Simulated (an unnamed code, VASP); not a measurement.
# MgO in VASP and in the unnamed code

```
CELL_PARAMETERS angstrom
0.00000 4.21700 4.21700
4.21700 0.00000 4.21700
4.21700 4.21700 0.00000
ATOMIC_POSITIONS crystal
Mg 0.00000 0.00000 0.00000
Mg 0.00000 0.00000 0.50000
Mg 0.00000 0.50000 0.00000
Mg 0.00000 0.50000 0.50000
Mg 0.50000 0.00000 0.00000
Mg 0.50000 0.00000 0.50000
Mg 0.50000 0.50000 0.00000
Mg 0.50000 0.50000 0.50000
O 0.25000 0.25000 0.25000
O 0.25000 0.25000 0.75000
O 0.25000 0.75000 0.25000
O 0.25000 0.75000 0.75000
O 0.75000 0.25000 0.25000
O 0.75000 0.25000 0.75000
O 0.75000 0.75000 0.25000
O 0.75000 0.75000 0.75000
```

Alike in both runs: task single point; functional PBEsol; k mesh 3 × 3 × 3; occupations fermi-dirac, width 0.02 eV; no spin polarisation.

|  | VASP | unnamed code |
| --- | --- | --- |
| version | VASP 6.6.1 | unnamed code |
| potentials or method | VASP PAW PBE potentials, release 64 (Mg, O), cutoff 600 eV | plane waves, PAW |
| valence electrons in the cell | 64 | 128 |

|  | VASP | unnamed code | unnamed code less VASP |
| --- | --- | --- | --- |
| gap on the k mesh at the Fermi level (eV) | 4.60 | 4.60 | -0.002 |

VASP's potentials were made for PBE, not for PBEsol. The functional is the same, so the differences come from potentials, cutoffs and numerics. VASP's potentials hold 64 valence electrons a cell and the unnamed code's 128, so a difference there can come from the potentials and not from the codes.

The k mesh is coarse, so the values compare programs but aren't converged.
